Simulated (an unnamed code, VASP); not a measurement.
# MgO2 in VASP and in the unnamed code

```xyz
3
Lattice="3.9549 0.0000 0.0000 2.6526 2.9334 0.0000 2.6526 1.1776 2.6867" Properties=species:S:1:pos:R:3 pbc="T T T"
Mg    5.2795    4.0289    2.6240
O     3.9430    1.7631    1.1828
O     5.2280    2.2856    1.5396
```

Alike in both runs: task single point; functional r2SCAN; k mesh 3 × 3 × 3; no spin polarisation.

```csv
,VASP,unnamed code
version,VASP 6.6.1,unnamed code
potentials or method,"VASP PAW PBE potentials, release 64 (Mg, O)","plane waves, PAW"
plane-wave cutoff (eV),520,500
occupations,"methfessel-paxton of order 1, width 0.1 eV",methfessel-paxton of order 1
valence electrons in the cell,14,22
```

```tsv
	VASP	unnamed code	unnamed code less VASP
rms of the force components (eV/Å)	0.896	0.743	-0.1530
```

VASP's potentials were made for PBE, not for r2SCAN. Atom by atom the forces differ by 0.161 eV/Å (rms over components). VASP's potentials hold 14 valence electrons a cell and the unnamed code's 22, so a difference there can come from the potentials and not from the codes.

The k mesh is coarse, so the values compare programs but aren't converged.
